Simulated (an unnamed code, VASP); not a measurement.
# BaS: VASP beside the unnamed code

File POSCAR:

```
BaS
1.0
    5.2719913126      0.0000000000      0.0000000000
   -2.6359956563      4.5656784052      0.0000000000
    0.0000000000      0.0000000000      6.2530147022
Ba S
2 2
Direct
    0.3333333333      0.6666666667     -0.0625000000
    0.6666666667      0.3333333333      0.4375000000
    0.3333333333      0.6666666667      0.4375000000
    0.6666666667      0.3333333333      0.9375000000
```

INCAR.step1

```
SYSTEM = BaS
  PREC = Accurate
  ENCUT = 520
  ISMEAR = 0
  SIGMA = 0.01
  LREAL = .FALSE.
  LASPH = .TRUE.
  NELM = 60
  NBANDS = 24
  GGA = PE
  ALGO = Normal
  EDIFF = 1E-4
  LWAVE = .TRUE.
  LCHARG = .FALSE.
```

Contents of INCAR.step2:

```
SYSTEM = BaS
  PREC = Accurate
  ENCUT = 520
  EDIFF = 1E-7
  ISMEAR = 0
  SIGMA = 0.01
  LREAL = .FALSE.
  LASPH = .TRUE.
  NELM = 60
  ALGO = Normal
  ISIF = 2
  LWAVE = .FALSE.
  LCHARG = .TRUE.
  METAGGA = R2SCAN
  LMIXTAU = .TRUE.
  LELF = .TRUE.
  LVHAR = .TRUE.
  NBANDS = 24
  ISTART = 1
```

KPOINTS

```
Automatic mesh
0
G
  6 6 4
  0 0 0
```

Input for the unnamed code:

```yaml
crystal:
  lattice:
    - [5.2719913126, 0.0, 0.0]
    - [-2.6359956563, 4.5656784052, 0.0]
    - [0.0, 0.0, 6.2530147022]
  atoms:
    - { symbol: Ba, position: [0.3333333333, 0.6666666667, -0.0625] }
    - { symbol: Ba, position: [0.6666666667, 0.3333333333, 0.4375] }
    - { symbol: S, position: [0.3333333333, 0.6666666667, 0.4375] }
    - { symbol: S, position: [0.6666666667, 0.3333333333, 0.9375] }
kpoints:
  mp_grid: { grid: [6, 6, 4] }
hamiltonian:
  xc: r2scan
scf:
  occupations: { method: fixed }
  n_extra_bands: 5
output:
  forces: true
  stress: true
  eigenvalues: true
```

Alike in both runs: task single point; functional r2SCAN; k mesh 6 × 6 × 4; no spin polarisation.

|  | VASP | unnamed code |
| --- | --- | --- |
| version | VASP 6.6.1 | unnamed code |
| potentials or method | VASP PAW PBE potentials, release 64 (Ba_sv, S) | plane waves, PAW |
| plane-wave cutoff (eV) | 520 | 500 |
| occupations | gaussian, width 0.01 eV | fixed |
| valence electrons in the cell | 32 | 32 |

|  | VASP | unnamed code | unnamed code less VASP |
| --- | --- | --- | --- |
| gap on the k mesh at the Fermi level (eV) | 2.73 | 2.83 | +0.096 |
| pressure (GPa) | 3.0 | 2.4 | -0.56 |
| traceless stress, the component that is largest in VASP (GPa) | 0.41 | 0.31 | -0.100 |

VASP's potentials were made for PBE, not for r2SCAN.

Spin-orbit coupling is off throughout.

Run times:

|  | VASP | unnamed code |
| --- | --- | --- |
| wall time | not given | 5.3 s |
| run on | 1 core | 2 threads |
| processor | Intel Xeon 8259CL | Arm Neoverse V1 |
| launch command | `mpirun -np 1 vasp_std > vasp.out` | `dft run input.yaml --threads 2 --pin off --max-ram 2764MiB --backend cpu --events-out ev --progress --plain --runs-dir out` |

Each time is that of a single run on a host shared with other jobs, which can slow it. A time includes anything else that the run computed. The unnamed code was a development build.
